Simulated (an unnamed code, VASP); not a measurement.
## GaP: VASP beside the unnamed code

```
Ga P
1.0
     3.89332    0.00000    0.00000
     0.00000    5.50598    0.00000
     0.00000    0.00000   19.89330
Ga P
3 3
Direct
  0.25000 0.08879 0.41936
  0.75000 0.66662 0.50001
  0.25000 0.08880 0.58064
  0.75000 0.87332 0.39163
  0.25000 0.40915 0.50000
  0.75000 0.87332 0.60837
```

Alike in both runs: functional PBE; k mesh 8 × 6 × 1; occupations fermi-dirac, width 0.02 eV; no spin polarisation.

The unnamed code relaxed the structure, and its values are those at the end. VASP's run is a single point on that final structure, the one shown.

|  | VASP | unnamed code |
| --- | --- | --- |
| version | VASP 6.6.1 | unnamed code |
| potentials or method | VASP PAW PBE potentials, release 64 (Ga_d, P) | PAW with the unnamed code's default frozen-core files, scalar-relativistic |
| plane-wave cutoff (eV) | 520 | 420 |
| valence electrons in the cell | 54 | 54 |

```tsv
	VASP	unnamed code	unnamed code less VASP
rms of the force components (eV/Å)	0.006	0.003	-0.0032
```

The functional is the same, so the differences come from potentials, cutoffs and numerics. The unnamed code's warnings: stress scf threshold loose.

Cost of the runs:

|  | VASP | unnamed code |
| --- | --- | --- |
| wall time | not given | 88 s |
| run on | 1 core | 2 threads |
| processor | Intel Xeon Platinum 8488C (Sapphire Rapids) | Intel Xeon Platinum 8488C (Sapphire Rapids) |
| launch command | `mpirun -np 1 vasp_std > vasp.out` | `dft run input.yaml --threads 2 --pin off --max-ram 4096MiB --backend cpu --events-out ev --progress --plain --runs-dir out` |

Each run was timed once on a shared host, so it is rough. The unnamed code's time covers its whole relaxation, of 6 steps. The unnamed code was a development build. These times show the scale of the cost.
